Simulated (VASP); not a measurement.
# Ga2O3 (R-3c) in VASP: single point with PBE

Aim: the single point of Ga2O3 with PBE.

Program: VASP 6.6.1. These are calculated values, not measurements. Logs are shortened: lines on timing, memory, paths and dates and some standing lists are left out, and cuts for length are marked.

## Step 1: The cell of the first run

Symmetry: R-3c, No. 167, trigonal system. The conventional cell has a = 5.058 Å, b = 5.058 Å, c = 13.624 Å, α = 90.00°, β = 90.00°, γ = 120.00°. Within 2.6 Å of Ga (site symmetry 3) lie 6 O at 1.95 to 2.10 Å. O (site symmetry 2) has 4 Ga at 1.95 to 2.10 Å and 8 O at 2.66 to 2.88 Å within 2.9 Å.

## Step 2: Single point, PBE

Contents of INCAR:

```
SYSTEM = Ga2O3
ALGO = Normal
EDIFF = 1E-6
ENCUT = 600
GGA = PE
GGA_COMPAT = .False.
ISIF = 2
ISMEAR = 0
LASPH = .True.
LCHARG = .True.
LELF = .True.
LREAL = .False.
LVHAR = .True.
LWAVE = .False.
NBANDS = 55
NELM = 120
PREC = Accurate
SIGMA = 0.02
```

Contents of KPOINTS:

```
k-points
0
Gamma
  6 6 6
  0 0 0
```

Contents of POSCAR:

```
Ga2O3
1.0
    2.5289757301      1.4601048354      4.5413217403
   -2.5289757301      1.4601048354      4.5413217403
    0.0000000000     -2.9202096202      4.5413217566
Ga O
4 6
Direct
    0.3558414589      0.3558414589      0.3558414589
    0.1441585411      0.1441585411      0.1441585411
    0.6441585411      0.6441585411      0.6441585411
    0.8558414589      0.8558414589      0.8558414589
    0.5531021262      0.9468978738      0.2500000000
    0.2500000000      0.5531021262      0.9468978738
    0.9468978738      0.2500000000      0.5531021262
    0.4468978738      0.0531021262      0.7500000000
    0.7500000000      0.4468978738      0.0531021262
    0.0531021262      0.7500000000      0.4468978738
```

Potentials or basis: VASP PAW PBE potentials, release 64 (Ga_d, O).

Launch:

```console
> cat potpaw_PBE.64/Ga_d/POTCAR potpaw_PBE.64/O/POTCAR > POTCAR
> mpirun -np 1 vasp_std > vasp.out
```

OUTCAR:

```text
SYSTEM = Ga2O3
   EDIFF = 1E-6
   ENCUT = 600
   GGA = PE
   ISIF = 2
   ISMEAR = 0
   LASPH = .True.
   LREAL = .False.
   NELM = 120
   PREC = Accurate

 ion  position               nearest neighbor table
   1  0.356  0.356  0.356-   9 1.95   8 1.95  10 1.95   7 2.10   6 2.10   5 2.10   2 2.88
   2  0.144  0.144  0.144-  10 1.95   8 1.95   9 1.95   6 2.10   7 2.10   5 2.10   1 2.88
   3  0.644  0.644  0.644-   6 1.95   5 1.95   7 1.95  10 2.10   9 2.10   8 2.10   4 2.88
   4  0.856  0.856  0.856-   7 1.95   5 1.95   6 1.95   9 2.10  10 2.10   8 2.10   3 2.88
   5  0.553  0.947  0.250-   3 1.95   4 1.95   1 2.10   2 2.10
   6  0.250  0.553  0.947-   3 1.95   4 1.95   2 2.10   1 2.10
   7  0.947  0.250  0.553-   4 1.95   3 1.95   1 2.10   2 2.10
   8  0.447  0.053  0.750-   1 1.95   2 1.95   3 2.10   4 2.10
   9  0.750  0.447  0.053-   1 1.95   2 1.95   4 2.10   3 2.10
  10  0.053  0.750  0.447-   2 1.95   1 1.95   3 2.10   4 2.10

  LATTYP: Found a trigonal (rhomboedric) cell.
 ALAT       =     5.3991876725
 COS(alpha) =     0.5612041902

  Lattice vectors:

 A1 = (   2.5289757301,   1.4601048354,   4.5413217403)
 A2 = (  -2.5289757301,   1.4601048354,   4.5413217403)
 A3 = (   0.0000000000,  -2.9202096202,   4.5413217566)

Analysis of symmetry for initial positions (statically):
=====================================================================
 Subroutine PRICEL returns:
 Original cell was already a primitive cell.

 Routine SETGRP: Setting up the symmetry group for a
 trigonal (rhombohedral) supercell.

 Subroutine GETGRP returns: Found 12 space group operations
 (whereof  6 operations were pure point group operations)
 out of a pool of 12 trial point group operations.

The static configuration has the point symmetry S_6 .
 The point group associated with its full space group is D_3d.

Analysis of symmetry for dynamics (positions and initial velocities):
=====================================================================
 Subroutine PRICEL returns:
 Original cell was already a primitive cell.

 Routine SETGRP: Setting up the symmetry group for a
 trigonal (rhombohedral) supercell.

 Subroutine GETGRP returns: Found 12 space group operations
 (whereof  6 operations were pure point group operations)
 out of a pool of 12 trial point group operations.

The dynamic configuration has the point symmetry S_6 .
 The point group associated with its full space group is D_3d.

 Subroutine INISYM returns: Found 12 space group operations
[... 117 lines left out ...]
   IBRION =     -1    ionic relax: 0-MD 1-quasi-New 2-CG
   NFREE  =      0    steps in history (QN), initial steepest desc. (CG)
   ISIF   =      2    stress and relaxation
   ISYM   =      2    0-nonsym 1-usesym 2-fastsym
   POTIM  = 0.5000    time-step for ionic-motion
   TEBEG  =    0.0;   TEEND  =   0.0 temperature during run
   PSTRESS=    0.0 pullay stress
   NELECT =      88.0000    total number of electrons
   NUPDOWN=      -1.0000    fix difference up-down
   EMIN   =  10.00;   EMAX   =-10.00  energy-range for DOS
   EFERMI =   0.00;   METHOD = LEGACY
   ISMEAR =     0;   SIGMA  =   0.02  broadening in eV -4-tet -1-fermi 0-gaus
   EFERMI_NEDOS =   21; number of points for ismear=-14 and -15
   IALGO  =     38    algorithm
   IMIX   =      4    mixing-type and parameters
     AMIX     =   0.40;   BMIX     =  1.00
     AMIX_MAG =   1.60;   BMIX_MAG =  1.00
  volume/ion in A,a.u.               =      10.06        67.90
  Fermi-wavevector in a.u.,A,eV,Ry     =   1.565603  2.958561 33.349414  2.451113
  Thomas-Fermi vector in A             =   2.668055
   LORBIT       =      0    0 simple, 1 ext, 2 COOP (PROOUT), +10 PAW based schemes
   GGA     = PE    functional components
   LHFCALC =     F    Hartree Fock is set to
   AEXX    =    0.0000 exact exchange contribution
   IVDW    =     0    specifies the selected vdW correction
   LEPSILON=     F    determine dielectric tensor
   LRPA    =     F    only Hartree local field effects (RPA)
 non-spin polarized calculation
 Gauss-broadening in eV      SIGMA  =   0.02
  energy-cutoff  :      600.00
  volume of cell :      100.61
 maximum number of plane-waves:      3378
 NGX is ok and might be reduce to    48
   NGX = 21   NGY = 21   NGZ = 21

 number of electron      88.0000001 magnetization

 Free energy of the ion-electron system (eV)
  ---------------------------------------------------
  ext. energy  EPLUGINS =         0.00000000
  ---------------------------------------------------
  free energy    TOTEN  =       -59.40831433 eV

  energy without entropy =      -59.40831433  energy(sigma->0) =      -59.40831433

 E-fermi :   4.2200     XC(G=0): -11.9612

 val. band max:        4.1020395387   @ k =  -0.1667   0.1667   0.0000
 cond. band min:       6.4930584119   @ k =   0.0000   0.0000   0.0000
 fundamental gap:      2.3910188732
 Fermi energy:         4.2199517989

 k-point     1 :       0.0000    0.0000    0.0000
  band No.  band energies     occupation
      1     -14.5799      2.00000
      2     -12.7214      2.00000
      3     -12.7214      2.00000
      4     -12.6979      2.00000
      5     -12.6792      2.00000
      6     -12.6792      2.00000
[... 1381 lines left out ...]
     54      15.8534      0.00000
     55      16.1428      0.00000

 [... further k-points ...]
[... 5 lines left out ...]
  --------------------------------------------------------------------------------------
  -------------------------------------------------------------------------------------
  Total        0.4470641      0.4470641      0.3737507      0.0000000     -0.0000000      0.0000000
  in kB        7.1189866      7.1189866      5.9515536      0.0000000     -0.0000000      0.0000000
  external PRESSURE =       6.7298423 kB  Pullay stress =       0.0000000 kB

 VOLUME and BASIS-vectors are now :
 -----------------------------------------------------------------------------
  energy-cutoff  :      600.00
  volume of cell :      100.61
      direct lattice vectors                 reciprocal lattice vectors
     2.528975730  1.460104835  4.541321740     0.197708501  0.114147056  0.073400069
    -2.528975730  1.460104835  4.541321740    -0.197708501  0.114147056  0.073400069
     0.000000000 -2.920209620  4.541321757     0.000000000 -0.228294112  0.073400071

 POSITION                                       TOTAL-FORCE (eV/Angst)
 -----------------------------------------------------------------------------------
      0.00000      0.00000      4.84797        -0.000000      0.000000      0.012194
      0.00000      0.00000      1.96401        -0.000000     -0.000000     -0.012194
      0.00000      0.00000      8.77599        -0.000000     -0.000000     -0.012194
      0.00000      0.00000     11.65995        -0.000000      0.000000      0.012194
     -0.99590      1.46010      7.94731         0.001763      0.000000     -0.000000
     -0.76654     -1.59253      7.94731        -0.000882      0.001527     -0.000000
      1.76244      0.13242      7.94731        -0.000882     -0.001527      0.000000
      0.99590     -1.46010      5.67665        -0.001763      0.000000     -0.000000
      0.76654      1.59253      5.67665         0.000882     -0.001527      0.000000
     -1.76244     -0.13242      5.67665         0.000882      0.001527     -0.000000
 -----------------------------------------------------------------------------------
    total drift:                                0.000000      0.000000      0.000000

  FREE ENERGIE OF THE ION-ELECTRON SYSTEM (eV)
  ---------------------------------------------------
  free  energy   TOTEN  =       -59.4083143268 eV

  energy  without entropy=      -59.4083143268  energy(sigma->0) =      -59.40831433
```

OSZICAR:

```text
N       E                     dE             d eps       ncg     rms          rms(c)
DAV:   1     0.127029009085E+04    0.12703E+04   -0.43369E+04  4283   0.325E+03
DAV:   2     0.220405089683E+03   -0.10499E+04   -0.98398E+03  3568   0.876E+02
DAV:   3    -0.452718694014E+02   -0.26568E+03   -0.25785E+03  4074   0.277E+02
DAV:   4    -0.671045119012E+02   -0.21833E+02   -0.21573E+02  4338   0.845E+01
DAV:   5    -0.679230544679E+02   -0.81854E+00   -0.81691E+00  4676   0.167E+01    0.171E+01
DAV:   6    -0.593283951337E+02    0.85947E+01   -0.29055E+01  6289   0.581E+01    0.475E+00
DAV:   7    -0.594567717891E+02   -0.12838E+00   -0.27484E+00  3959   0.950E+00    0.326E+00
DAV:   8    -0.594382525274E+02    0.18519E-01   -0.48625E-01  5192   0.520E+00    0.130E+00
DAV:   9    -0.594071353100E+02    0.31117E-01   -0.17021E-01  5625   0.449E+00    0.196E-01
DAV:  10    -0.594081587831E+02   -0.10235E-02   -0.11378E-02  5017   0.102E+00    0.561E-02
DAV:  11    -0.594082973941E+02   -0.13861E-03   -0.14163E-03  4344   0.424E-01    0.258E-02
DAV:  12    -0.594083130500E+02   -0.15656E-04   -0.22247E-04  4350   0.126E-01    0.141E-02
DAV:  13    -0.594083147337E+02   -0.16836E-05   -0.24475E-05  4904   0.289E-02    0.404E-03
DAV:  14    -0.594083143268E+02    0.40681E-06   -0.21803E-06  3135   0.106E-02
   1 F= -.59408314E+02 E0= -.59408314E+02  d E =-.251672E-18
```

Run time: 11 min. Hardware: 1 thread of Oxide Virtual Turin-like, shared host; peak memory 0.37 GiB.

Results:

- Free energy: -59.4083 eV
- Pressure: 0.7 GPa
- Largest force: 0.012 eV/Å
- Band gap on the k mesh: 2.39 eV (least direct gap 2.62 eV)

Forces in eV/Å, atoms in the order of the input:
```
Ga   0.000  0.000  0.012
Ga   0.000  0.000 -0.012
Ga   0.000  0.000 -0.012
Ga   0.000  0.000  0.012
O    0.002  0.000  0.000
O   -0.001  0.002  0.000
O   -0.001 -0.002  0.000
O   -0.002  0.000  0.000
O    0.001 -0.002  0.000
O    0.001  0.002  0.000
```

Stress tensor (GPa, compression positive):
```
0.71 0.00 0.00
0.00 0.71 0.00
0.00 0.00 0.60
```

Levels at points of the mesh, in eV from the valence-band top:
```
           k point  band 40  band 41  band 42  band 43  band 44  band 45  band 46  band 47  band 48  band 49
(0.00, 0.00, 0.00)    -0.32    -0.32    -0.31    -0.23    -0.23     2.39     6.30     6.55     8.50     9.85
(0.50, 0.00, 0.00)    -1.17    -0.93    -0.93    -0.15    -0.15     6.00     6.00     6.37     6.37     9.63
(0.50, 0.50, 0.00)    -0.97    -0.82    -0.69    -0.25    -0.15     6.12     6.34     7.23     7.26     8.47
(0.50, 0.50, 0.50)    -1.42    -0.29    -0.29    -0.29    -0.29     5.47     5.47     7.48     7.48     9.19
```

A k mesh can miss the band edges.
